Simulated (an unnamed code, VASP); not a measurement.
## One calculation of YN, two programs

File POSCAR:

```
YN
1.0
    0.0000000000      2.4480479581      2.4480479581
    2.4480479581      0.0000000000      2.4480479581
    2.4480479581      2.4480479581      0.0000000000
Y N
1 1
Direct
    0.0000000000      0.0000000000      0.0000000000
    0.5000000000      0.5000000000      0.5000000000
```

File INCAR.step1:

```
SYSTEM = YN
ALGO = Normal ; EDIFF = 1E-5
ENCUT = 520 ; GGA = PE
GGA_COMPAT = .FALSE. ; ISIF = 2
ISMEAR = -1 ; KPAR = 4
LASPH = .TRUE. ; LCHARG = .FALSE.
LMAXMIX = 4 ; LORBIT = 11
LORBMOM = .TRUE. ; LREAL = .FALSE.
LSORBIT = .TRUE. ; LWAVE = .TRUE.
MAGMOM = 0 0 0 0 0 0 ; NBANDS = 28
NELM = 200 ; PREC = Accurate
SIGMA = 0.02
```

File INCAR.step2:

```
SYSTEM = YN
ALGO = Normal ; EDIFF = 1E-6
ENCUT = 520 ; GGA = PE
GGA_COMPAT = .FALSE. ; HFSCREEN = 0.2079
ISIF = 2 ; ISMEAR = -1
ISTART = 1 ; KPAR = 4
LASPH = .TRUE. ; LCHARG = .FALSE.
LHFCALC = .TRUE. ; LMAXMIX = 4
LORBIT = 11 ; LORBMOM = .TRUE.
LREAL = .FALSE. ; LSORBIT = .TRUE.
LWAVE = .FALSE. ; MAGMOM = 0 0 0 0 0 0
NBANDS = 28 ; NELM = 200
PREC = Accurate ; PRECFOCK = Normal
SIGMA = 0.02
```

Contents of KPOINTS:

```
k-points
0
G
  6 6 6
  0 0 0
```

Input for the unnamed code:

```yaml
crystal:
  lattice:
    - [0.0, 2.4480479581, 2.4480479581]
    - [2.4480479581, 0.0, 2.4480479581]
    - [2.4480479581, 2.4480479581, 0.0]
  atoms:
    - { symbol: "Y", position: [0.0, 0.0, 0.0] }
    - { symbol: "N", position: [0.5, 0.5, 0.5] }
kpoints:
  mp_grid: { grid: [6, 6, 6] }
  band_path:
    path:
      - [0.0, 0.0, 0.0]
      - [0.5, 0.0, 0.5]
      - [0.625, 0.25, 0.625]
      - [0.375, 0.375, 0.75]
      - [0.5, 0.5, 0.5]
      - [0.5, 0.25, 0.75]
      - [0.0, 0.5, 0.5]
    npoints: 1
hamiltonian:
  xc: hse06
scf:
  occupations: { method: fermi_dirac, width: 0.02 }
  n_extra_bands: 8
magnetization:
  noncollinear: true
  spin_orbit: true
output:
  eigenvalues: true
```

Alike in both runs: task single point; functional HSE06; k mesh 6 × 6 × 6; occupations fermi-dirac, width 0.02 eV; non-collinear spin, spin-orbit coupling.

```csv
,VASP,unnamed code
version,VASP 6.6.1,unnamed code
potentials or method,"VASP PAW PBE potentials, release 64 (Y_sv, N)","plane waves, PAW"
plane-wave cutoff (eV),520,420
valence electrons in the cell,16,16
```

|  | VASP | unnamed code | unnamed code less VASP |
| --- | --- | --- | --- |
| net moment per atom (μB) | 0.00 | 0.00 | 0.000 |

The k mesh is coarse, so the values compare programs but aren't converged.

How long it took:

- unnamed code: 45 s of wall time on 2 threads (processor not recorded), started by `dft run input.yaml --threads 2 --pin off --max-ram 2211MiB --backend cpu --events-out ev --progress --plain --runs-dir out`.

Each run was timed once on a host shared with other jobs, which can slow it. A run may also have computed things that aren't shown. The unnamed code was a development build.
